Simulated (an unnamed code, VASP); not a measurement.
**As2S: VASP beside the unnamed code**

```
CELL_PARAMETERS angstrom
-3.47619 3.47619 2.47851
3.47619 -3.47619 2.47851
3.47619 3.47619 -2.47851
ATOMIC_POSITIONS crystal
As 0.87500 0.12500 0.75000
As 0.37500 0.12500 0.25000
As 0.87500 0.62500 0.75000
As 0.87500 0.12500 0.25000
S 0.50000 0.50000 0.00000
S 0.25000 0.75000 0.50000
```

Alike in both runs: functional r2SCAN; k mesh 10 × 10 × 10; occupations gaussian, width 0.1 eV; no spin polarisation.

The unnamed code relaxed the structure, and its values are those at the end. VASP's run is a single point on that final structure, the one shown.

|  | VASP | unnamed code |
| --- | --- | --- |
| version | VASP 6.6.1 | unnamed code |
| potentials or method | VASP PAW PBE potentials, release 64 (As, S) | scalar-relativistic, plane waves, PAW |
| plane-wave cutoff (eV) | 520 | 500 |
| valence electrons in the cell | 32 | 72 |

```tsv
	VASP	unnamed code	unnamed code less VASP
gap on the k mesh at the Fermi level (eV)	none	none	-
pressure (GPa)	-0.1	0.0	+0.12
```

VASP's potentials were made for PBE, not for r2SCAN. A gap of «none» marks a metal or a gap that the smearing closes. VASP's potentials hold 32 valence electrons a cell and the unnamed code's 72, so a difference there can come from the potentials and not from the codes.

Run times:

|  | VASP | unnamed code |
| --- | --- | --- |
| wall time | not given | 248 s |
| run on | 1 core | 1 thread |
| processor | Intel Xeon 6975P-C (Granite Rapids) | Arm Neoverse V2 |
| launch command | `mpirun -np 1 vasp_std > vasp.out` | `dft run input.yaml --threads 1 --pin off --max-ram 2560MiB --backend cpu --events-out ev --progress --plain --runs-dir out` |

Each time is that of a single run on a host shared with other jobs, which can slow it. The unnamed code's time covers its whole relaxation, of 4 steps. The unnamed code was a development build.
